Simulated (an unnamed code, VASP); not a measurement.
Two plane-wave programs on CdTe

```
Cd Te
1.0
     0.00000    3.27996    3.21436
     3.27996    0.00000    3.21436
     3.27996    3.27996    0.00000
Cd Te
1 1
Direct
  0.00000 0.00000 0.00000
  0.25000 0.25000 0.25000
```

Change from the starting cell: uniaxial_z strain -2.0%.

Alike in both runs: task single point; functional HSE06; k mesh 4 × 4 × 4; no spin polarisation.

|  | VASP | unnamed code |
| --- | --- | --- |
| version | VASP 6.6.1 | unnamed code |
| potentials or method | VASP PAW PBE potentials, release 64 (Cd, Te) | plane waves, PAW |
| plane-wave cutoff (eV) | 520 | 420 |
| occupations | gaussian, width 0.01 eV | fixed |
| valence electrons in the cell | 18 | 36 |

```csv
,VASP,unnamed code,unnamed code less VASP
gap on the k mesh at the Fermi level (eV),1.47,1.55,+0.085
pressure (GPa),1.1,1.1,+0.03
"traceless stress, the component that is largest in VASP (GPa)",0.23,0.23,0.000
```

VASP's potentials hold 18 valence electrons a cell and the unnamed code's 36, so a difference there can come from the potentials and not from the codes. The unnamed code's warnings: stress exchange threshold loose, stress scf threshold loose.

Spin-orbit coupling is off throughout.

How long it took:

- unnamed code: 13 s of wall time on 1 NVIDIA H100 GPU, with 2 threads of an AMD EPYC 7R13 (Zen 3).

Each run was timed once on a host shared with other jobs, which can slow it. A time includes anything else that the run computed. The unnamed code was a development build. These times show the scale of the cost.
